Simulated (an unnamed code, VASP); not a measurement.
## One calculation of Ta4H3, two programs

```
CELL_PARAMETERS angstrom
0.00000 4.08986 4.08986
4.08986 0.00000 4.08986
4.08986 4.08986 0.00000
ATOMIC_POSITIONS crystal
Ta 0.62487 0.62487 0.62487
Ta 0.62487 0.62487 0.12539
Ta 0.62487 0.12539 0.62487
Ta 0.12539 0.62487 0.62487
H 0.00000 0.00000 0.00000
H 0.50000 0.50000 0.50000
H 0.75000 0.75000 0.75000
```

Alike in both runs: functional PBE; k mesh 4 × 4 × 4; occupations gaussian, width 0.2 eV; no spin polarisation.

The unnamed code relaxed the structure, and its values are those at the end. VASP's run is a single point on that final structure, the one shown.

```csv
,VASP,unnamed code
version,VASP 6.6.1,unnamed code
potentials or method,"VASP PAW PBE potentials, release 64 (Ta_pv, H)","scalar-relativistic, plane waves, PAW"
plane-wave cutoff (eV),500,420
valence electrons in the cell,47,55
```

|  | VASP | unnamed code | unnamed code less VASP |
| --- | --- | --- | --- |
| gap on the k mesh at the Fermi level (eV) | none | none | - |
| pressure (GPa) | 0.4 | 0.4 | -0.03 |
| rms of the force components (eV/Å) | 0.005 | 0.005 | 0.0000 |

A gap of «none» marks a metal or a gap that the smearing closes. VASP's potentials hold 47 valence electrons a cell and the unnamed code's 55, so a difference there can come from the potentials and not from the codes.

Spin-orbit coupling is off throughout.

How long it took:

|  | unnamed code | VASP |
| --- | --- | --- |
| wall time | 13 s | not given |
| run on | 1 thread | 1 core |
| processor | Intel Xeon Platinum 8488C (Sapphire Rapids) | Intel Xeon 8259CL |
| launch command | `dft run input.yaml --threads 1 --pin off --max-ram 2560MiB --backend cpu --events-out ev --progress --plain --runs-dir out` | `mpirun -np 1 vasp_std > vasp.out` |

Each time is that of a single run on a host shared with other jobs, which can slow it. The unnamed code's time covers its whole relaxation, of 5 steps. The unnamed code was a development build. These times show the scale of the cost.
